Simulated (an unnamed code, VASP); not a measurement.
LaAs: VASP beside the unnamed code

INCAR

```
SYSTEM = LaAs
PREC     = Accurate       ! precision mode
ENCUT    = 520            ! plane-wave cutoff, eV
EDIFF    = 1E-7           ! SCF threshold, eV
ISMEAR   = -1             ! smearing method
SIGMA    = 0.1            ! smearing width, eV
LREAL    = .FALSE.        ! projectors in reciprocal space
LASPH    = .TRUE.         ! aspherical terms in the spheres
NELM     = 100            ! most SCF steps
ALGO     = Normal         ! electronic algorithm
ISIF     = 2              ! what is computed and relaxed
LWAVE    = .FALSE.        ! write WAVECAR
LCHARG   = .FALSE.        ! write CHGCAR
GGA      = CA             ! functional
NBANDS   = 15             ! bands
```

File KPOINTS:

```
Automatic mesh
0
G
  6 6 6
  0 0 0
```

The input POSCAR:

```
LaAs
1.0
    0.0609300000      3.0083500000      3.0295100000
    3.0377100000     -0.0333200000      3.1237600000
    3.0708700000      3.1357700000     -0.0664800000
La As
1 1
Direct
    0.4880000000      0.5057300000      0.5221300000
    0.0239600000      0.9866400000      0.9817300000
```

Input for the unnamed code:

```yaml
crystal:
  lattice:
    - [0.06093, 3.00835, 3.02951]
    - [3.03771, -0.03332, 3.12376]
    - [3.07087, 3.13577, -0.06648]
  atoms:
    - { symbol: La, position: [0.488, 0.50573, 0.52213] }
    - { symbol: As, position: [0.02396, 0.98664, 0.98173] }
basis:
  ecutwfc: 540.0
  xc_grid: 2
kpoints:
  mp_grid:
    grid: [6, 6, 6]
hamiltonian:
  xc: lda
scf:
  convergence:
    dr2_threshold: 1.0e-09
  occupations:
    method: fermi_dirac
    width: 0.1
output:
  forces: true
  stress: true
```

Alike in both runs: task single point; functional LDA; k mesh 6 × 6 × 6; occupations fermi-dirac, width 0.1 eV; no spin polarisation.

|  | VASP | unnamed code |
| --- | --- | --- |
| version | VASP 6.6.1 | unnamed code |
| potentials or method | VASP PAW LDA potentials, release 64 (La, As), cutoff 520 eV | plane waves, PAW |
| valence electrons in the cell | 16 | 26 |

The unnamed code gave:

- pressure (GPa): -2.1
- traceless stress, the component that is largest in VASP (GPa): 3.81
- rms of the force components (eV/Å): 0.448

Question: Estimate VASP's values.

Answer: Pressure (GPa): -2.0; traceless stress, the component that is largest in VASP (GPa): 3.83; rms of the force components (eV/Å): 0.452.

LDA's correlation is that of Perdew and Zunger in VASP and of Perdew and Wang (1992) in the unnamed code. Atom by atom the forces differ by 0.005 eV/Å (rms over components). VASP's potentials hold 16 valence electrons a cell and the unnamed code's 26, so a difference there can come from the potentials and not from the codes. The unnamed code's warnings: stress scf threshold loose.

Neither program's run includes spin-orbit coupling.
